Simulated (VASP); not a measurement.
A run of VASP 6.6.1 is set up as follows.

Contents of INCAR:

```
SYSTEM = Ag
ALGO = Normal ; DIPOL = 0.5 0.5 0.500
EDIFF = 1E-6 ; ENCUT = 520
IDIPOL = 3 ; ISIF = 2
ISMEAR = -1 ; LASPH = .TRUE.
LCHARG = .FALSE. ; LDIPOL = .TRUE.
LREAL = .FALSE. ; LWAVE = .FALSE.
NBANDS = 30 ; NELM = 60
PREC = Accurate ; SIGMA = 0.1
```

Contents of KPOINTS:

```
k-points
0
G
  12 8 1
  0 0 0
```

File POSCAR:

```
Ag
1.0
    2.8289222034      0.0000000000      0.0000000000
    0.0000000000      4.0007001470      0.0000000000
    0.0000000000      0.0000000000     20.2434000000
Ag
4
Direct
    0.2500000000      0.2500000000      0.3951909436
    0.7500000000      0.7500000000      0.4650636476
    0.2500000000      0.2500000000      0.5349363520
    0.7500000000      0.7500000000      0.6048090564
```

Potentials or basis: VASP PAW LDA potentials, release 64 (Ag).

The run is started by

```sh
$ cat potpaw_LDA.64/Ag/POTCAR > POTCAR
$ mpirun -np 1 vasp_std > vasp.out
```

(1) Predict the largest force.

(2) Estimate the band gap on the k mesh.

Results:

(1) 0.408 eV/Å.

(2) zero (bands 22 and 23 overlap by 2.73 eV).

Cost: the LDA single point behind this (4 atoms in its input) needed 2.7 min (wall time) on one MPI rank of AMD EPYC 9R45 (Zen 5). The host was shared, so the time is rough.
